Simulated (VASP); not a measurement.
Write the native input for VASP 6.6.1 that does the following.

```
Task                   : single point
Functional             : PBE
Potentials or basis    : VASP PAW PBE potentials, release 64 (Ti_sv, Ga_d, Te)
Cutoff                 : 520 eV
k mesh                 : 7 × 7 × 7
Occupations            : fermi-dirac, width 0.1 eV
Spin                   : no spin polarisation
Dipole correction      : no
Further INCAR settings : ALGO = Normal; EDIFF = 1e-06; NBANDS = 40
```

The structure of TiGa2Te4 lies in POSCAR:

```
TiGa2Te4
1.0
    0.0000000000      5.9646580000      0.0000000000
    5.9646580000      0.0000000000      0.0000000000
    2.9823290000      2.9823290000     -5.7806180000
Ti Ga Te
1 2 4
Direct
    0.0000000000      0.0000000000      0.0000000000
    0.7500000000      0.2500000000      0.5000000000
    0.5000000000      0.5000000000      0.0000000000
    0.3950000000      0.4050000000      0.7300000000
    0.5950000000      0.1250000000      0.2700000000
    0.8750000000      0.8650000000      0.7300000000
    0.1350000000      0.6050000000      0.2700000000
```

One way to write it, as run:

INCAR

```
SYSTEM = TiGa2Te4
ALGO = Normal
EDIFF = 1E-6
ENCUT = 520
GGA = PE
ISIF = 2
ISMEAR = -1
LASPH = .True.
LCHARG = .True.
LELF = .True.
LREAL = .False.
LVHAR = .True.
LWAVE = .False.
NBANDS = 40
NELM = 60
PREC = Accurate
SIGMA = 0.1
```

KPOINTS

```
k-points
0
Gamma
  7 7 7
  0 0 0
```

Potentials or basis: VASP PAW PBE potentials, release 64 (Ti_sv, Ga_d, Te).

The run is started by

```bash
$ cat potpaw_PBE.64/Ti_sv/POTCAR potpaw_PBE.64/Ga_d/POTCAR potpaw_PBE.64/Te/POTCAR > POTCAR
$ mpirun -np 1 vasp_std > vasp.out
```

It gave:

```json
{"Pressure": "7.0 GPa", "Largest force": "1.606 eV/Å", "Band gap on the k mesh": "zero (bands 31 and 32 overlap by 0.54 eV)"}
```

Caveat: the cell stands under pressure; spin-orbit coupling is left out, which moves the levels of the heavy elements; forces of over 1 eV/Å act on the atoms, so gaps and moduli don't describe the material at rest.

Run time: 11 min on 1 thread of Intel(R) Xeon(R) Platinum 8259CL CPU @ 2.50GHz (Skylake/Cascade Lake), on a shared host, peak memory 0.6 GiB.
